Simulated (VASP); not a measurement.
# RuC3 (Fm-3m) in VASP: notebook, part 2 of 2

VASP 6.6.1.

### 3 Single point, PBE

This run uses another cell than the first one, of 10.19 Å³/atom.

Contents of INCAR:

```
SYSTEM = RuC3
PREC = Accurate
ENCUT = 600
EDIFF = 1E-6
ISMEAR = 0
SIGMA = 0.1
LREAL = .False.
LASPH = .True.
NELM = 120
ALGO = Normal
ISIF = 2
LWAVE = .False.
LCHARG = .False.
GGA = PE
NBANDS = 21
GGA_COMPAT = .False.
```

Contents of KPOINTS:

```
regular mesh
0
Gamma
  6 6 6
  0 0 0
```

Contents of POSCAR:

```
RuC3
1.0
    0.0000000000      2.7314491698      2.7314491698
    2.7314491698      0.0000000000      2.7314491698
    2.7314491698      2.7314491698      0.0000000000
Ru C
1 3
Direct
    0.0000000000      0.0000000000      0.0000000000
    0.5000000000      0.5000000000      0.5000000000
    0.2500000000      0.2500000000      0.2500000000
    0.7500000000      0.7500000000      0.7500000000
```

Potentials or basis: VASP PAW PBE potentials, release 64 (Ru_pv, C).

On the command line:

```bash
$ cat potpaw_PBE.64/Ru_pv/POTCAR potpaw_PBE.64/C/POTCAR > POTCAR
$ mpirun -np 1 vasp_std > vasp.out
```

OUTCAR:

```text
SYSTEM = RuC3
   PREC = Accurate
   ENCUT = 600
   EDIFF = 1E-6
   ISMEAR = 0
   LREAL = .False.
   LASPH = .True.
   NELM = 120
   ISIF = 2
   GGA = PE

 ion  position               nearest neighbor table
   1  0.000  0.000  0.000-   4 2.37   4 2.37   4 2.37   3 2.37   4 2.37   3 2.37   3 2.37   3 2.37

   2  0.500  0.500  0.500-
   3  0.250  0.250  0.250-   1 2.37   1 2.37   1 2.37   1 2.37
   4  0.750  0.750  0.750-   1 2.37   1 2.37   1 2.37   1 2.37

  LATTYP: Found a face centered cubic cell.
 ALAT       =     5.4628983396

  Lattice vectors:

 A1 = (   0.0000000000,   2.7314491698,   2.7314491698)
 A2 = (   2.7314491698,   0.0000000000,   2.7314491698)
 A3 = (   2.7314491698,   2.7314491698,   0.0000000000)

Analysis of symmetry for initial positions (statically):
=====================================================================
 Subroutine PRICEL returns:
 Original cell was already a primitive cell.

 Routine SETGRP: Setting up the symmetry group for a
 face centered cubic supercell.

 Subroutine GETGRP returns: Found 48 space group operations
 (whereof 48 operations were pure point group operations)
 out of a pool of 48 trial point group operations.

The static configuration has the point symmetry O_h .

Analysis of symmetry for dynamics (positions and initial velocities):
=====================================================================
 Subroutine PRICEL returns:
 Original cell was already a primitive cell.

 Routine SETGRP: Setting up the symmetry group for a
 face centered cubic supercell.

 Subroutine GETGRP returns: Found 48 space group operations
 (whereof 48 operations were pure point group operations)
 out of a pool of 48 trial point group operations.

The dynamic configuration has the point symmetry O_h .

 Subroutine INISYM returns: Found 48 space group operations
 (whereof 48 operations are pure point group operations),
 and found     1 'primitive' translations
[... 106 lines left out ...]
   EFERMI_NEDOS =   21; number of points for ismear=-14 and -15
   IALGO  =     38    algorithm
   IMIX   =      4    mixing-type and parameters
     AMIX     =   0.40;   BMIX     =  1.00
     AMIX_MAG =   1.60;   BMIX_MAG =  1.00
  volume/ion in A,a.u.               =      10.19        68.76
  Fermi-wavevector in a.u.,A,eV,Ry     =   1.409276  2.663146 27.021984  1.986060
  Thomas-Fermi vector in A             =   2.531349
   LORBIT       =      0    0 simple, 1 ext, 2 COOP (PROOUT), +10 PAW based schemes
   GGA     = PE    functional components
   LHFCALC =     F    Hartree Fock is set to
   AEXX    =    0.0000 exact exchange contribution
   IVDW    =     0    specifies the selected vdW correction
   LEPSILON=     F    determine dielectric tensor
   LRPA    =     F    only Hartree local field effects (RPA)
 non-spin polarized calculation
 Gauss-broadening in eV      SIGMA  =   0.10
  energy-cutoff  :      600.00
  volume of cell :       40.76
 maximum number of plane-waves:      1380
   NGX = 15   NGY = 15   NGZ = 15

 number of electron      26.0000001 magnetization

 Free energy of the ion-electron system (eV)
  ---------------------------------------------------
  ext. energy  EPLUGINS =         0.00000000
  ---------------------------------------------------
  free energy    TOTEN  =       -24.70337342 eV

  energy without entropy =      -24.68882650  energy(sigma->0) =      -24.69609996

 E-fermi :   7.2635     XC(G=0): -12.4636

 val. band max:        7.2395059272   @ k =  -0.3333   0.3333   0.1667
 cond. band min:       7.5500300914   @ k =   0.3333   0.0000   0.0000
 fundamental gap:      0.3105241642
 Fermi energy:         7.2634737711

 k-point     1 :       0.0000    0.0000    0.0000
  band No.  band energies     occupation
      1     -35.3982      2.00000
      2     -35.3982      2.00000
      3     -35.3982      2.00000
      4      -7.1996      2.00000
      5       0.6036      2.00000
      6       2.3297      2.00000
[... 373 lines left out ...]
     20      11.5765      0.00000
     21      17.5078      0.00000

------------------------ aborting loop because EDIFF is reached ----------------------------------------

  FORCE on cell =-STRESS in cart. coord.  units (eV):
  Direction    XX          YY          ZZ          XY          YZ          ZX
  --------------------------------------------------------------------------------------
  -------------------------------------------------------------------------------------
  Total       -7.6951711     -7.6951711     -7.6951711      0.0000000      0.0000000     -0.0000000
  in kB     -302.4959056   -302.4959056   -302.4959056      0.0000000      0.0000000     -0.0000000
  external PRESSURE =    -302.4959056 kB  Pullay stress =       0.0000000 kB

 VOLUME and BASIS-vectors are now :
 -----------------------------------------------------------------------------
  energy-cutoff  :      600.00
  volume of cell :       40.76
      direct lattice vectors                 reciprocal lattice vectors
     0.000000000  2.731449170  2.731449170    -0.183053013  0.183053013  0.183053013
     2.731449170  0.000000000  2.731449170     0.183053013 -0.183053013  0.183053013
     2.731449170  2.731449170  0.000000000     0.183053013  0.183053013 -0.183053013

 POSITION                                       TOTAL-FORCE (eV/Angst)
 -----------------------------------------------------------------------------------
      0.00000      0.00000      0.00000        -0.000000      0.000000     -0.000000
      2.73145      2.73145      2.73145        -0.000000      0.000000     -0.000000
      1.36572      1.36572      1.36572         0.000000     -0.000000      0.000000
      4.09717      4.09717      4.09717         0.000000      0.000000     -0.000000
 -----------------------------------------------------------------------------------
    total drift:                                0.000000     -0.000000      0.000000

  FREE ENERGIE OF THE ION-ELECTRON SYSTEM (eV)
  ---------------------------------------------------
  free  energy   TOTEN  =       -24.7033734217 eV

  energy  without entropy=      -24.6888265022  energy(sigma->0) =      -24.69609996
```

stdout:

```text
POSCAR found type information on POSCAR RuC
 POSCAR found :  2 types and       4 ions
 scaLAPACK will be used
 LDA part: xc-table for (Slater+PW92), standard interpolation
 POSCAR, INCAR and KPOINTS ok, starting setup
 FFT: planning ... GRIDC
 FFT: planning ... GRID_SOFT
 FFT: planning ... GRID
 WAVECAR not read
 entering main loop
```

Wall time 15 s (1 thread of Intel Xeon (Emerald Rapids), shared host); peak memory 0.18 GiB.

What came out:

```
Free energy            : -24.7034 eV
Pressure               : -30.2 GPa
Band gap on the k mesh : zero (bands 13 and 14 overlap by 1.80 eV)
```

Caveat: the cell stands under tension.

### 4 Relaxation of cell and atoms, PBE

This run uses another cell than the first one, of 10.19 Å³/atom.

Contents of INCAR:

```
PREC = Accurate
ENCUT = 600
EDIFF = 1E-7
ISMEAR = 0
SIGMA = 0.1
LREAL = False
LASPH = True
NELM = 120
ALGO = Normal
ISIF = 3
LWAVE = False
LCHARG = False
GGA = PE
IBRION = 2
NSW = 90
EDIFFG = -0.04
GGA_COMPAT = False
NELMIN = 4
```

Contents of KPOINTS:

```
regular mesh
0
Gamma
  6 6 6
```

POSCAR is that of step 3.

Potentials or basis: VASP PAW PBE potentials, release 64 (Ru_pv, C).

On the command line:

```bash
$ cat potpaw_PBE.64/Ru_pv/POTCAR potpaw_PBE.64/C/POTCAR > POTCAR
$ mpirun -np 1 vasp_std > vasp.out
```

OUTCAR:

```text
PREC = Accurate
   ENCUT = 600
   EDIFF = 1E-7
   ISMEAR = 0
   LREAL = False
   LASPH = True
   NELM = 120
   ISIF = 3
   GGA = PE
   IBRION = 2
   NSW = 90
   EDIFFG = -0.04
   NELMIN = 4

 ion  position               nearest neighbor table
   1  0.000  0.000  0.000-   4 2.37   4 2.37   4 2.37   3 2.37   4 2.37   3 2.37   3 2.37   3 2.37

   2  0.500  0.500  0.500-
   3  0.250  0.250  0.250-   1 2.37   1 2.37   1 2.37   1 2.37
   4  0.750  0.750  0.750-   1 2.37   1 2.37   1 2.37   1 2.37

  LATTYP: Found a face centered cubic cell.
 ALAT       =     5.4628983396

  Lattice vectors:

 A1 = (   0.0000000000,   2.7314491698,   2.7314491698)
 A2 = (   2.7314491698,   0.0000000000,   2.7314491698)
 A3 = (   2.7314491698,   2.7314491698,   0.0000000000)

Analysis of symmetry for initial positions (statically):
=====================================================================
 Subroutine PRICEL returns:
 Original cell was already a primitive cell.

 Routine SETGRP: Setting up the symmetry group for a
 face centered cubic supercell.

 Subroutine GETGRP returns: Found 48 space group operations
 (whereof 48 operations were pure point group operations)
[... 163 lines left out ...]

  FORCE on cell =-STRESS in cart. coord.  units (eV):
  Direction    XX          YY          ZZ          XY          YZ          ZX
  --------------------------------------------------------------------------------------
  -------------------------------------------------------------------------------------
  Total       -7.6959271     -7.6959271     -7.6959271      0.0000000      0.0000000      0.0000000
  in kB     -302.5256235   -302.5256235   -302.5256235      0.0000000      0.0000000      0.0000000
  external PRESSURE =    -302.5256235 kB  Pullay stress =       0.0000000 kB
[... 25 lines left out ...]
--------------------------------------- Ionic step        2  -------------------------------------------

 number of electron      26.0000000 magnetization

 E-fermi :  11.5856     XC(G=0): -14.0328

 val. band max:       11.5156547541   @ k =   0.3333   0.3333   0.0000
 cond. band min:      11.6924895027   @ k =  -0.3333   0.3333   0.0000
 fundamental gap:      0.1768347487
 Fermi energy:        11.5855563186

 k-point     1 :       0.0000    0.0000    0.0000
  band No.  band energies     occupation
      1     -31.5973      2.00000
      2     -31.5973      2.00000
      3     -31.5973      2.00000
      4      -5.9133      2.00000
      5       4.3324      2.00000
      6       4.3324      2.00000
[... 346 lines left out ...]
--------------------------------------- Ionic step        3  -------------------------------------------

 number of electron      26.0000000 magnetization

 Free energy of the ion-electron system (eV)
  ---------------------------------------------------
  ext. energy  EPLUGINS =         0.00000000
  ---------------------------------------------------
  free energy    TOTEN  =       -25.42952664 eV

  energy without entropy =      -25.42166860  energy(sigma->0) =      -25.42559762

 E-fermi :   9.6542     XC(G=0): -13.3772

 val. band max:        9.6039999000   @ k =  -0.3333   0.3333   0.1667
 cond. band min:       9.7088860345   @ k =   0.5000   0.5000   0.0000
 fundamental gap:      0.1048861345
 Fermi energy:         9.6541841047

 k-point     1 :       0.0000    0.0000    0.0000
  band No.  band energies     occupation
      1     -33.2582      2.00000
      2     -33.2582      2.00000
      3     -33.2582      2.00000
      4      -6.4891      2.00000
      5       3.2025      2.00000
      6       3.4678      2.00000
[... 340 lines left out ...]
  FREE ENERGIE OF THE ION-ELECTRON SYSTEM (eV)
  ---------------------------------------------------
  free  energy   TOTEN  =       -25.4295266380 eV

  energy  without entropy=      -25.4216685978  energy(sigma->0) =      -25.42559762

 reached required accuracy - stopping structural energy minimisation
```

Run time: 56 s. Hardware: 1 thread of Intel Xeon 8481C, shared host; peak memory 0.19 GiB.

What came out:

* Free energy: -25.4295 eV
* Relaxed volume: 8.57 Å³/atom
* Relaxed cell: a = 3.647 Å, b = 3.647 Å, c = 3.647 Å, α = 60.00°, β = 60.00°, γ = 60.00°
* Space group after relaxing (to 0.1 Å): Fm-3m (No. 225)
* Energy gained by relaxing: 181.5 meV/atom
* Ionic steps: 3
* Pressure after relaxing: -0.6 GPa
* Band gap on the k mesh: zero (bands 13 and 14 overlap by 2.27 eV)

The path:
| step | energy change (eV) | largest force (eV/Å) | pressure (GPa) | volume (Å³) |
| --- | --- | --- | --- | --- |
| 1 | 0.0000 | 0.0000 | -30.25 | 40.76 |
| 2 | -0.3131 | 0.0000 | 38.71 | 30.43 |
| 3 | -0.7262 | 0.0000 | -0.61 | 34.30 |

Final structure:
```yaml
crystal:
  lattice:
    - [0.00000, 2.57873, 2.57873]
    - [2.57873, 0.00000, 2.57873]
    - [2.57873, 2.57873, 0.00000]
  atoms:
    - { symbol: Ru, position: [0.00000, 0.00000, 0.00000] }
    - { symbol: C, position: [0.50000, 0.50000, 0.50000] }
    - { symbol: C, position: [0.25000, 0.25000, 0.25000] }
    - { symbol: C, position: [0.75000, 0.75000, 0.75000] }
```

Levels at points of the mesh, in eV from the Fermi level:
```csv
k point,band 10,band 11,band 12,band 13,band 14,band 15,band 16,band 17
"(0.00, 0.00, 0.00)",-2.24,-2.24,-2.24,-2.04,-2.04,3.02,3.02,3.02
"(0.50, 0.00, 0.00)",-2.23,-2.23,-1.34,-1.34,2.15,2.32,2.32,2.37
"(0.50, 0.50, 0.00)",-2.63,-2.23,-1.30,0.05,2.32,2.60,2.94,4.17
```

Caveat: the volume moved by over 15 % at a fixed basis, so the end points are rough.

### 5 Summary

```tsv
task	cell	gap on the mesh (eV)	pressure (GPa)
single point	a = 3.646 Å, angles 60.0°, 4 atoms	none	-0.4
single point	a = 3.863 Å, angles 60.0°, 4 atoms	none	-30.2
relaxation of cell and atoms	relaxed from a = 3.863 Å, angles 60.0°, 4 atoms	none	-0.6
```

Alike in all rows: level PBE; potentials or basis VASP PAW PBE potentials, release 64 (Ru_pv, C); no spin polarisation; k mesh 6 × 6 × 6; cutoff (eV) 600; smearing gaussian 0.1 eV.

Caveats: the cell stands under tension (at least some runs); the volume moved by over 15 % at a fixed basis, so the end points are rough (at least some runs).

Total energies depend on the potentials used, so only differences within one code and one set of settings carry meaning.

The gap in the log of VASP goes by the Fermi energy; the results here count the filled bands.